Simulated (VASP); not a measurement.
# V (Im-3m) in VASP: single point with PBE

Aim: the single point of V with PBE.

Program: VASP 6.6.1. These are calculated values, not measurements. Logs are shortened: lines on timing, memory, paths and dates and some standing lists are left out, and cuts for length are marked.

**1. The cell of the first run**

It takes space group Im-3m (No. 229, cubic). The conventional cell has a = 2.997 Å, b = 2.997 Å, c = 2.997 Å, α = 90.00°, β = 90.00°, γ = 90.00°. V (site symmetry m-3m) has 14 V at 2.60 to 3.00 Å within 3.4 Å.

**2. Single point, PBE**

Contents of POSCAR:

```
V
1.0
   -1.4984929817      1.4984929817      1.4984929817
    1.4984929817     -1.4984929817      1.4984929817
    1.4984929817      1.4984929817     -1.4984929817
V
1
Direct
    0.0000000000      0.0000000000      0.0000000000
```

Contents of INCAR.step1:

```
SYSTEM = V
PREC = Accurate
ENCUT = 400
EDIFF = 1E-6
ISMEAR = 0
SIGMA = 0.1
LREAL = .FALSE.
LASPH = .TRUE.
NELM = 120
ALGO = Normal
ISIF = 2
LWAVE = .FALSE.
LCHARG = .TRUE.
LMAXMIX = 4
GGA = PE
NBANDS = 12
GGA_COMPAT = .FALSE.
NEDOS = 2001
LORBIT = 11
```

Contents of KPOINTS.step1:

```
regular mesh
0
G
  20 20 20
  0 0 0
```

Contents of INCAR.step2:

```
SYSTEM = V
PREC = Accurate
ENCUT = 400
EDIFF = 1E-6
ISMEAR = -5
SIGMA = 0.1
LREAL = .FALSE.
LASPH = .TRUE.
NELM = 120
ALGO = Normal
ISIF = 2
LWAVE = .FALSE.
LCHARG = .FALSE.
LMAXMIX = 4
GGA = PE
LORBIT = 11
NBANDS = 12
NEDOS = 2001
ICHARG = 11
GGA_COMPAT = .FALSE.
```

Contents of KPOINTS.step2:

```
regular mesh
0
G
  30 30 30
  0 0 0
```

Potentials or basis: VASP PAW PBE potentials, release 64 (V_sv).

Started as:

```sh
$ cat potpaw_PBE.64/V_sv/POTCAR > POTCAR
$ cp INCAR.step1 INCAR
$ cp KPOINTS.step1 KPOINTS
$ mpirun -np 1 vasp_std > vasp.out
$ cp INCAR.step2 INCAR
$ cp KPOINTS.step2 KPOINTS
$ mpirun -np 1 vasp_std > vasp.out
```

OUTCAR:

```text
SYSTEM = V
   PREC = Accurate
   ENCUT = 400
   EDIFF = 1E-6
   ISMEAR = -5
   LREAL = .FALSE.
   LASPH = .TRUE.
   NELM = 120
   ISIF = 2
   GGA = PE
   LORBIT = 11
   ICHARG = 11

 ion  position               nearest neighbor table
   1  0.000  0.000  0.000-

  LATTYP: Found a body centered cubic cell.
 ALAT       =     2.9969859634

  Lattice vectors:

 A1 = (  -1.4984929817,   1.4984929817,   1.4984929817)
 A2 = (   1.4984929817,  -1.4984929817,   1.4984929817)
 A3 = (   1.4984929817,   1.4984929817,  -1.4984929817)

Analysis of symmetry for initial positions (statically):
=====================================================================
 Subroutine PRICEL returns:
 Original cell was already a primitive cell.

 Routine SETGRP: Setting up the symmetry group for a
 body centered cubic supercell.

 Subroutine GETGRP returns: Found 48 space group operations
 (whereof 48 operations were pure point group operations)
 out of a pool of 48 trial point group operations.

The static configuration has the point symmetry O_h .

Analysis of symmetry for dynamics (positions and initial velocities):
=====================================================================
 Subroutine PRICEL returns:
 Original cell was already a primitive cell.

 Routine SETGRP: Setting up the symmetry group for a
 body centered cubic supercell.

 Subroutine GETGRP returns: Found 48 space group operations
 (whereof 48 operations were pure point group operations)
 out of a pool of 48 trial point group operations.

The dynamic configuration has the point symmetry O_h .

 Subroutine INISYM returns: Found 48 space group operations
 (whereof 48 operations are pure point group operations),
 and found     1 'primitive' translations

----------------------------------------------------------------------------------------

                                     Primitive cell

  volume of cell :      13.4594

  direct lattice vectors                    reciprocal lattice vectors
    -1.498492982  1.498492982  1.498492982     0.000000000  0.333668563  0.333668563
     1.498492982 -1.498492982  1.498492982     0.333668563  0.000000000  0.333668563
     1.498492982  1.498492982 -1.498492982     0.333668563  0.333668563  0.000000000

  length of vectors
     2.595465979  2.595465979  2.595465979     0.471878607  0.471878607  0.471878607
[... 89 lines left out ...]
   POTIM  = 0.5000    time-step for ionic-motion
   TEBEG  =    0.0;   TEEND  =   0.0 temperature during run
   PSTRESS=    0.0 pullay stress
   NELECT =      13.0000    total number of electrons
   NUPDOWN=      -1.0000    fix difference up-down
   EMIN   =  10.00;   EMAX   =-10.00  energy-range for DOS
   EFERMI =   0.00;   METHOD = LEGACY
   ISMEAR =    -5;   SIGMA  =   0.10  broadening in eV -4-tet -1-fermi 0-gaus
   EFERMI_NEDOS =   21; number of points for ismear=-14 and -15
   IALGO  =     38    algorithm
   IMIX   =      4    mixing-type and parameters
     AMIX     =   0.40;   BMIX     =  1.00
     AMIX_MAG =   1.60;   BMIX_MAG =  1.00
  volume/ion in A,a.u.               =      13.46        90.83
  Fermi-wavevector in a.u.,A,eV,Ry     =   1.618259  3.058065 35.630402  2.618761
  Thomas-Fermi vector in A             =   2.712551
   LORBIT       =     11    0 simple, 1 ext, 2 COOP (PROOUT), +10 PAW based schemes
   GGA     = PE    functional components
   LHFCALC =     F    Hartree Fock is set to
   AEXX    =    0.0000 exact exchange contribution
   IVDW    =     0    specifies the selected vdW correction
   LEPSILON=     F    determine dielectric tensor
   LRPA    =     F    only Hartree local field effects (RPA)
 non-spin polarized calculation
 Fermi weights with tetrahedron method with Bloechl corrections
  energy-cutoff  :      400.00
  volume of cell :       13.46
 maximum number of plane-waves:       252
 NGX is ok and might be reduce to    18

 number of electron      12.9999991 magnetization

 Free energy of the ion-electron system (eV)
  ---------------------------------------------------
  ext. energy  EPLUGINS =         0.00000000
  ---------------------------------------------------
  free energy    TOTEN  =        -8.99018658 eV

  energy without entropy =       -8.99018658  energy(sigma->0) =       -8.99018658

 E-fermi :   9.7119     XC(G=0): -12.9096

 val. band max:        9.7180575989   @ k =  -0.3667   0.4333   0.0667
 cond. band min:       9.7156920782   @ k =  -0.2667   0.2667   0.1333
 fundamental gap:     -0.0023655208
 Fermi energy:         9.7118720664

 k-point     1 :       0.0000    0.0000    0.0000
  band No.  band energies     occupation
      1     -53.9944      2.00000
      2     -27.3003      2.00000
      3     -27.3003      2.00000
      4     -27.3003      2.00000
      5       3.1274      2.00000
      6      10.1302      0.00000
      7      10.1302      0.00000
      8      10.1302      0.00000
      9      12.1413      0.00000
     10      12.1413      0.00000
     11      30.2113      0.00000
     12      30.2113      0.00000
[... 331 lines left out ...]
 k-point    24 :       0.2667    0.0333    0.0000
  band No.  band energies     occupation
      1     -53.8754      2.00000
      2     -27.8576      2.00000
      3     -27.4734      2.00000
      4     -27.3097      2.00000
      5       5.7280      2.00000
      6       9.1495      2.00000
      7       9.6393      2.02487
      8      11.8466      0.00000
      9      12.1713      0.00000
     10      12.3148      0.00000
     11      24.7916      0.00000
     12      27.6667      0.00000

 [... further k-points ...]

------------------------ aborting loop because EDIFF is reached ----------------------------------------

  FORCE on cell =-STRESS in cart. coord.  units (eV):
  Direction    XX          YY          ZZ          XY          YZ          ZX
  --------------------------------------------------------------------------------------
  -------------------------------------------------------------------------------------
  Total       -0.1189522     -0.1189522     -0.1189522     -0.0000000      0.0000000      0.0000000
  in kB      -14.1598542    -14.1598542    -14.1598542     -0.0000000      0.0000000      0.0000000
  external PRESSURE =     -14.1598542 kB  Pullay stress =       0.0000000 kB

 VOLUME and BASIS-vectors are now :
 -----------------------------------------------------------------------------
  energy-cutoff  :      400.00
  volume of cell :       13.46
      direct lattice vectors                 reciprocal lattice vectors
    -1.498492982  1.498492982  1.498492982     0.000000000  0.333668563  0.333668563
     1.498492982 -1.498492982  1.498492982     0.333668563  0.000000000  0.333668563
     1.498492982  1.498492982 -1.498492982     0.333668563  0.333668563  0.000000000

 POSITION                                       TOTAL-FORCE (eV/Angst)
 -----------------------------------------------------------------------------------
      0.00000      0.00000      0.00000        -0.000000      0.000000      0.000000
 -----------------------------------------------------------------------------------
    total drift:                               -0.000000      0.000000      0.000000

  FREE ENERGIE OF THE ION-ELECTRON SYSTEM (eV)
  ---------------------------------------------------
  free  energy   TOTEN  =        -8.9901865840 eV

  energy  without entropy=       -8.9901865840  energy(sigma->0) =       -8.99018658

 total charge

# of ion       s       p       d       tot
------------------------------------------
    1        2.342   6.223   3.088  11.653
```

Wall time 1.9 min (1 thread of Intel Xeon (Emerald Rapids), shared host); peak memory 0.25 GiB.

What came out:

* Valence electrons inside the program's atomic spheres: V 11.65
